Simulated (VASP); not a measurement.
# Pt (Im-3m) in VASP: notebook, part 2 of 2

VASP 6.6.1.

**4. Electric field gradients, PBE**

This run uses another cell than the first one, of 16.13 Å³/atom.

File INCAR:

```
PREC = Accurate
ENCUT = 400
EDIFF = 1E-8
ISMEAR = -1
SIGMA = 0.05
LREAL = F
LASPH = T
NELM = 120
ALGO = Normal
ISIF = 2
LWAVE = F
LCHARG = F
GGA = PE
LEFG = T
NBANDS = 11
GGA_COMPAT = F
```

File KPOINTS:

```
regular mesh
0
Gamma
  15 15 15
```

File POSCAR:

```
Pt
1.0
   -1.5917987336      1.5917987336      1.5917987336
    1.5917987336     -1.5917987336      1.5917987336
    1.5917987336      1.5917987336     -1.5917987336
Pt
1
Direct
    0.0000000000      0.0000000000      0.0000000000
```

Potentials or basis: VASP PAW PBE potentials, release 64 (Pt).

Run with:

```bash
> cat potpaw_PBE.64/Pt/POTCAR > POTCAR
> mpirun -np 1 vasp_std > vasp.out
```

OUTCAR:

```text
PREC = Accurate
   ENCUT = 400
   EDIFF = 1E-8
   ISMEAR = -1
   LREAL = F
   LASPH = T
   NELM = 120
   ISIF = 2
   GGA = PE

 ion  position               nearest neighbor table
   1  0.000  0.000  0.000-

  LATTYP: Found a body centered cubic cell.
 ALAT       =     3.1835974672

  Lattice vectors:

 A1 = (  -1.5917987336,   1.5917987336,   1.5917987336)
 A2 = (   1.5917987336,  -1.5917987336,   1.5917987336)
 A3 = (   1.5917987336,   1.5917987336,  -1.5917987336)

Analysis of symmetry for initial positions (statically):
=====================================================================
 Subroutine PRICEL returns:
 Original cell was already a primitive cell.

 Routine SETGRP: Setting up the symmetry group for a
 body centered cubic supercell.

 Subroutine GETGRP returns: Found 48 space group operations
 (whereof 48 operations were pure point group operations)
 out of a pool of 48 trial point group operations.

The static configuration has the point symmetry O_h .

Analysis of symmetry for dynamics (positions and initial velocities):
=====================================================================
 Subroutine PRICEL returns:
 Original cell was already a primitive cell.

 Routine SETGRP: Setting up the symmetry group for a
 body centered cubic supercell.

 Subroutine GETGRP returns: Found 48 space group operations
 (whereof 48 operations were pure point group operations)
 out of a pool of 48 trial point group operations.

[... 159 lines left out ...]
      5       8.8705      2.00000
      6       8.8705      2.00000
      7      26.9348      0.00000
      8      26.9348      0.00000
      9      26.9348      0.00000
     10      36.7131      0.00000
     11      36.7132      0.00000
[... 309 lines left out ...]
 k-point    24 :       0.4000    0.2000    0.0000
  band No.  band energies     occupation
      1       4.2973      2.00000
      2       5.3900      2.00000
      3       7.1940      2.00000
      4       8.6839      2.00000
      5       9.5068      1.99819
      6      14.3384      0.00000
      7      15.4969      0.00000
      8      21.0447      0.00000
      9      25.2720      0.00000
     10      32.5256      0.00000
     11      33.0056      0.00000

 [... further k-points ...]

------------------------ aborting loop because EDIFF is reached ----------------------------------------

  FORCE on cell =-STRESS in cart. coord.  units (eV):
  Direction    XX          YY          ZZ          XY          YZ          ZX
  --------------------------------------------------------------------------------------
  -------------------------------------------------------------------------------------
  Total       -0.4871208     -0.4871208     -0.4871208      0.0000000      0.0000000     -0.0000000
  in kB      -48.3752024    -48.3752024    -48.3752024      0.0000000      0.0000000     -0.0000000
  external PRESSURE =     -48.3752024 kB  Pullay stress =       0.0000000 kB

 VOLUME and BASIS-vectors are now :
 -----------------------------------------------------------------------------
  energy-cutoff  :      400.00
  volume of cell :       16.13
      direct lattice vectors                 reciprocal lattice vectors
    -1.591798734  1.591798734  1.591798734     0.000000000  0.314110063  0.314110063
     1.591798734 -1.591798734  1.591798734     0.314110063  0.000000000  0.314110063
     1.591798734  1.591798734 -1.591798734     0.314110063  0.314110063  0.000000000

 POSITION                                       TOTAL-FORCE (eV/Angst)
 -----------------------------------------------------------------------------------
      0.00000      0.00000      0.00000         0.000000     -0.000000      0.000000
 -----------------------------------------------------------------------------------
    total drift:                                0.000000      0.000000      0.000000

  FREE ENERGIE OF THE ION-ELECTRON SYSTEM (eV)
  ---------------------------------------------------
  free  energy   TOTEN  =        -6.0093301316 eV

  energy  without entropy=       -6.0030647170  energy(sigma->0) =       -6.00619742

 Electric field gradients (V/A^2)
---------------------------------------------------------------------
 ion       V_xx      V_yy      V_zz      V_xy      V_xz      V_yz
---------------------------------------------------------------------
   1       0.000    -0.000    -0.000    -0.000    -0.000    -0.000
---------------------------------------------------------------------

 Electric field gradients after diagonalization (V/A^2)
 (convention: |V_zz| > |V_xx| > |V_yy|)
----------------------------------------------------------------------
 ion       V_xx      V_yy      V_zz     asymmetry (V_yy - V_xx)/ V_zz
----------------------------------------------------------------------
   1       0.000     0.000    -0.000       0.000
----------------------------------------------------------------------

           NMR quadrupolar parameters

 Cq : quadrupolar parameter    Cq=e*Q*V_zz/h
 eta: asymmetry parameters     (V_yy - V_xx)/ V_zz
 Q  : nuclear electric quadrupole moment in mb (millibarn)
----------------------------------------------------------------------
 ion       Cq(MHz)       eta       Q (mb)
----------------------------------------------------------------------
   1      -0.000       0.000       1.000
----------------------------------------------------------------------
```

It took 13 s on 1 thread of Intel Xeon 8481C, shared host; peak memory 0.13 GiB.

What came out:

| Property | Result |
| --- | --- |
| Free energy | -6.0093 eV |
| Pressure | -4.8 GPa |
| Band gap on the k mesh | zero (bands 5 and 6 overlap by 2.01 eV) |
| Largest electric field gradient by atom | under 0.05 V/Å² on every atom |

Levels at points of the mesh, in eV from the Fermi level:
```tsv
k point	band 3	band 4	band 5	band 6	band 7	band 8
(0.00, 0.00, 0.00)	-3.39	-3.39	-0.99	-0.99	17.08	17.08
```

Caveat: the cell stands under tension; spin-orbit coupling is left out, which moves the levels of the heavy elements.

**5. Electric field gradients, PBE (14.88 Å³/atom)**

This run uses another cell than the first one, of 14.88 Å³/atom.

File INCAR:

```
SYSTEM = Pt
ALGO = Normal
EDIFF = 1E-8
ENCUT = 400
GGA = PE
GGA_COMPAT = .False.
ISIF = 2
ISMEAR = -1
LASPH = .True.
LCHARG = .False.
LEFG = .True.
LREAL = .False.
LWAVE = .False.
NBANDS = 11
NELM = 120
PREC = Accurate
SIGMA = 0.05
```

File KPOINTS:

```
k-points
0
Gamma
  15 15 15
  0 0 0
```

File POSCAR:

```
Pt
1.0
   -1.5493196565      1.5493196565      1.5493196565
    1.5493196565     -1.5493196565      1.5493196565
    1.5493196565      1.5493196565     -1.5493196565
Pt
1
Direct
    0.0000000000      0.0000000000      0.0000000000
```

Potentials or basis: VASP PAW PBE potentials, release 64 (Pt).

Run with:

```bash
> cat potpaw_PBE.64/Pt/POTCAR > POTCAR
> mpirun -np 1 vasp_std > vasp.out
```

OUTCAR:

```text
SYSTEM = Pt
   EDIFF = 1E-8
   ENCUT = 400
   GGA = PE
   ISIF = 2
   ISMEAR = -1
   LASPH = .True.
   LREAL = .False.
   NELM = 120
   PREC = Accurate

 ion  position               nearest neighbor table
   1  0.000  0.000  0.000-

  LATTYP: Found a body centered cubic cell.
 ALAT       =     3.0986393130

  Lattice vectors:

 A1 = (  -1.5493196565,   1.5493196565,   1.5493196565)
 A2 = (   1.5493196565,  -1.5493196565,   1.5493196565)
 A3 = (   1.5493196565,   1.5493196565,  -1.5493196565)

[... 542 lines left out ...]
    total drift:                               -0.000000      0.000000      0.000000

  FREE ENERGIE OF THE ION-ELECTRON SYSTEM (eV)
  ---------------------------------------------------
  free  energy   TOTEN  =        -5.9690969422 eV

  energy  without entropy=       -5.9638939875  energy(sigma->0) =       -5.96649546

 Electric field gradients (V/A^2)
---------------------------------------------------------------------
 ion       V_xx      V_yy      V_zz      V_xy      V_xz      V_yz
---------------------------------------------------------------------
   1      -0.000    -0.000    -0.000    -0.000    -0.000    -0.000
---------------------------------------------------------------------

 Electric field gradients after diagonalization (V/A^2)
 (convention: |V_zz| > |V_xx| > |V_yy|)
----------------------------------------------------------------------
 ion       V_xx      V_yy      V_zz     asymmetry (V_yy - V_xx)/ V_zz
----------------------------------------------------------------------
   1       0.000     0.000    -0.001       0.000
----------------------------------------------------------------------

           NMR quadrupolar parameters

 Cq : quadrupolar parameter    Cq=e*Q*V_zz/h
 eta: asymmetry parameters     (V_yy - V_xx)/ V_zz
 Q  : nuclear electric quadrupole moment in mb (millibarn)
----------------------------------------------------------------------
 ion       Cq(MHz)       eta       Q (mb)
----------------------------------------------------------------------
   1      -0.000       0.000       1.000
----------------------------------------------------------------------
```

OSZICAR:

```text
N       E                     dE             d eps       ncg     rms          rms(c)
DAV:   1     0.302416070797E+02    0.30242E+02   -0.45774E+03  2880   0.668E+02
DAV:   2    -0.589004250092E+01   -0.36132E+02   -0.34492E+02  3074   0.154E+02
DAV:   3    -0.632404520031E+01   -0.43400E+00   -0.43349E+00  3110   0.157E+01
DAV:   4    -0.632575266554E+01   -0.17075E-02   -0.17074E-02  3066   0.119E+00
DAV:   5    -0.632576598320E+01   -0.13318E-04   -0.13318E-04  3127   0.948E-02    0.130E+01
DAV:   6    -0.601227283845E+01    0.31349E+00   -0.65434E-01  2844   0.645E+00    0.693E+00
DAV:   7    -0.597257370535E+01    0.39699E-01   -0.14068E-01  3027   0.294E+00    0.242E+00
DAV:   8    -0.596930304468E+01    0.32707E-02   -0.68120E-03  2865   0.713E-01    0.547E-01
DAV:   9    -0.596909272667E+01    0.21032E-03   -0.19442E-04  3036   0.123E-01    0.326E-02
DAV:  10    -0.596909683128E+01   -0.41046E-05   -0.35109E-06  3293   0.142E-02    0.198E-03
DAV:  11    -0.596909689012E+01   -0.58834E-07   -0.26195E-08  3172   0.146E-03    0.942E-04
DAV:  12    -0.596909693123E+01   -0.41111E-07   -0.30009E-09  2015   0.311E-04    0.152E-04
DAV:  13    -0.596909694201E+01   -0.10788E-07   -0.30493E-10  1683   0.153E-04    0.192E-05
DAV:  14    -0.596909694219E+01   -0.17872E-09   -0.11483E-11  1581   0.257E-05
   1 F= -.59690969E+01 E0= -.59664955E+01  d E =-.520295E-02
```

stdout:

```text
POSCAR found type information on POSCAR Pt
 POSCAR found :  1 types and       1 ions
 scaLAPACK will be used
 LDA part: xc-table for (Slater+PW92), standard interpolation
 POSCAR, INCAR and KPOINTS ok, starting setup
 FFT: planning ... GRIDC
 FFT: planning ... GRID_SOFT
 FFT: planning ... GRID
 WAVECAR not read
 entering main loop
ion   1
```

Run time: 13 s. Hardware: 1 thread of Intel Xeon 8481C, shared host; peak memory 0.13 GiB.

Results:

```
Free energy                             : -5.9691 eV
Pressure                                : 16.7 GPa
Band gap on the k mesh                  : zero (bands 5 and 6 overlap by 2.33 eV)
Largest electric field gradient by atom : under 0.05 V/Å² on every atom
```

Caveat: the cell stands under pressure; spin-orbit coupling is left out, which moves the levels of the heavy elements.

**6. The runs side by side**

```csv
cell,gap on the mesh (eV),pressure (GPa)
"a = 2.793 Å, angles 109.5°, 1 atom",none,-12.2
"a = 2.721 Å, angles 109.5°, 1 atom",none,4.6
"a = 2.757 Å, angles 109.5°, 1 atom",none,-4.8
"a = 2.684 Å, angles 109.5°, 1 atom",none,16.7
```

Alike in all rows: task electric field gradients; level PBE; potentials or basis VASP PAW PBE potentials, release 64 (Pt); no spin polarisation; k mesh 15 × 15 × 15; cutoff (eV) 400; smearing fermi-dirac 0.05 eV.

Caveats: spin-orbit coupling is left out, which moves the levels of the heavy elements; the cell stands under tension (at least some runs); the cell stands under pressure (at least some runs).

Total energies depend on the potentials used, so only differences within one code and one set of settings carry meaning.
